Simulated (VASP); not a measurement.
Wanted: the native input for a VASP 6.6.1 run.

- Task: relaxation of cell and atoms
- Functional: PBEsol
- Potentials or basis: VASP PAW PBE potentials, release 64 (Sn_d, Te)
- Cutoff: 500 eV
- k mesh: 6 × 6 × 6
- Occupations: gaussian, width 0.01 eV
- Spin: no spin polarisation
- Dipole correction: no
- Further INCAR settings: ALGO = Normal; EDIFF = 1e-07; IBRION = 2; EDIFFG = -0.005; NSW = 60; ISIF = 3

The structure of SnTe lies in POSCAR:

```
SnTe
1.0
    0.0000000000      3.6111460000      3.6111460000
    3.6111460000      0.0000000000      3.6111460000
    3.6111460000      3.6111460000      0.0000000000
Sn Te
1 1
Direct
    0.0000000000      0.0000000000      0.0000000000
    0.7500000000      0.7500000000      0.7500000000
```

These files were run (other wordings do the same):

INCAR

```
SYSTEM = SnTe
  PREC = Accurate
  ENCUT = 500
  EDIFF = 1E-7
  ISMEAR = 0
  SIGMA = 0.01
  LREAL = .FALSE.
  LASPH = .TRUE.
  NELM = 120
  ALGO = Normal
  ISIF = 3
  LWAVE = .FALSE.
  LCHARG = .FALSE.
  GGA = PS
  IBRION = 2
  NSW = 60
  EDIFFG = -0.005
  GGA_COMPAT = .FALSE.
  NELMIN = 4
```

KPOINTS

```
regular mesh
0
G
  6 6 6
  0 0 0
```

Potentials or basis: VASP PAW PBE potentials, release 64 (Sn_d, Te).

The run is started by

```console
$ cat potpaw_PBE.64/Sn_d/POTCAR potpaw_PBE.64/Te/POTCAR > POTCAR
$ mpirun -np 1 vasp_std > vasp.out
```

It gave:

The relaxed volume is 44.56 Å³/atom. The relaxed cell is a = 5.014 Å, b = 5.014 Å, c = 5.014 Å, α = 60.00°, β = 60.00°, γ = 60.00°, the space group after relaxing (to 0.1 Å) is F-43m (No. 216) and the energy gained by relaxing is 11.2 meV/atom. The ionic steps are 3. The pressure after relaxing is 0.0 GPa and the band gap on the k mesh is 0.09 eV (least direct gap 0.69 eV).

Caveat: semilocal functionals underestimate gaps, and a narrow one can read as zero; the PAW data sets were made with another functional, which shifts forces and pressure a little; spin-orbit coupling is left out, which moves the levels of the heavy elements.

It took 70 s on 1 thread of Intel Xeon 8481C, with other jobs on the host, peak memory 0.25 GiB.
